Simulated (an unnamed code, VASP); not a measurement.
# Two plane-wave programs on InAgTe2

File POSCAR:

```
InAgTe2
1.0
   -3.2578903588      3.2578903588      6.4234145093
    3.2578903588     -3.2578903588      6.4234145093
    3.2578903588      3.2578903588     -6.4234145093
In Ag Te
2 2 4
Direct
    0.5000000000      0.5000000000      0.0000000000
    0.2500000000      0.7500000000      0.5000000000
    0.0000000000      0.0000000000      0.0000000000
    0.7500000000      0.2500000000      0.5000000000
    0.3750000000      0.3719630006      0.4969630006
    0.6280369994      0.1250000000      1.0030369994
    0.8750000000      0.8780369994      0.5030369994
    0.1219630006      0.6250000000     -0.0030369994
```

File INCAR.step1:

```
PREC = Accurate ; ENCUT = 550
ISMEAR = -1 ; SIGMA = 0.02
LREAL = False ; LASPH = True
NELM = 120 ; NBANDS = 46
GGA = PE ; ALGO = Normal
EDIFF = 1E-5 ; LWAVE = True
LCHARG = False ; GGA_COMPAT = False
```

Contents of INCAR.step2:

```
PREC = Accurate ; ENCUT = 550
EDIFF = 1E-6 ; ISMEAR = -1
SIGMA = 0.02 ; LREAL = False
LASPH = True ; NELM = 120
ALGO = Normal ; ISIF = 2
LWAVE = False ; LCHARG = False
METAGGA = R2SCAN ; LMIXTAU = True
NBANDS = 46 ; ISTART = 1
GGA_COMPAT = False
```

KPOINTS

```
regular mesh
0
Gamma
  6 6 6
```

Input for the unnamed code:

```yaml
crystal:
  lattice:
    - [-3.2578903588, 3.2578903588, 6.4234145093]
    - [3.2578903588, -3.2578903588, 6.4234145093]
    - [3.2578903588, 3.2578903588, -6.4234145093]
  atoms:
    - { symbol: In, position: [0.5, 0.5, 0.0] }
    - { symbol: In, position: [0.25, 0.75, 0.5] }
    - { symbol: Ag, position: [0.0, 0.0, 0.0] }
    - { symbol: Ag, position: [0.75, 0.25, 0.5] }
    - { symbol: Te, position: [0.375, 0.3719630006, 0.4969630006] }
    - { symbol: Te, position: [0.6280369994, 0.125, 1.0030369994] }
    - { symbol: Te, position: [0.875, 0.8780369994, 0.5030369994] }
    - { symbol: Te, position: [0.1219630006, 0.625, -0.0030369994] }
kpoints:
  mp_grid: { grid: [6, 6, 6] }
  band_path:
    path:
      - [0.0, 0.0, 0.0]
      - [0.0, 0.0, 0.5]
      - [0.25, 0.25, 0.25]
      - [0.0, 0.5, 0.0]
      - [0.5, 0.5, -0.5]
      - [0.3143103748, 0.6856896252, -0.3143103748]
      - [-0.3143103748, 0.3143103748, 0.3143103748]
      - [-0.1286207497, 0.1286207497, 0.5]
      - [0.5, 0.5, -0.1286207497]
    npoints: 1
hamiltonian:
  xc: r2scan
scf:
  occupations: { method: fermi_dirac, width: 0.02 }
  n_extra_bands: 6
output:
  forces: true
  stress: true
  eigenvalues: true
```

Alike in both runs: task single point; functional r2SCAN; k mesh 6 × 6 × 6; occupations fermi-dirac, width 0.02 eV; no spin polarisation.

|  | VASP | unnamed code |
| --- | --- | --- |
| version | VASP 6.6.1 | unnamed code |
| potentials or method | VASP PAW PBE potentials, release 64 (In_d, Ag, Te) | plane waves, PAW |
| plane-wave cutoff (eV) | 550 | 500 |
| valence electrons in the cell | 72 | 128 |

```csv
,VASP,unnamed code,unnamed code less VASP
pressure (GPa),-0.1,0.0,+0.06
rms of the force components (eV/Å),0.009,0.001,-0.0079
```

VASP's potentials were made for PBE, not for r2SCAN. Atom by atom the forces differ by 0.008 eV/Å (rms over components). The functional is the same, so the differences come from potentials, cutoffs and numerics. VASP's potentials hold 72 valence electrons a cell and the unnamed code's 128, so a difference there can come from the potentials and not from the codes.

Spin-orbit coupling is off throughout.

Run times:

|  | unnamed code | VASP |
| --- | --- | --- |
| wall time | 83 s | not given |
| run on | 2 threads | 1 core |
| processor | Arm Neoverse V1 | Intel Xeon Platinum 8488C (Sapphire Rapids) |
| launch command | `dft run input.yaml --threads 2 --pin off --max-ram 3686MiB --backend cpu --events-out ev --progress --plain --runs-dir out` | `mpirun -np 1 vasp_std > vasp.out` |

Each run was timed once on a shared host, so it is rough. A run may also have computed things that aren't shown. The unnamed code was a development build.
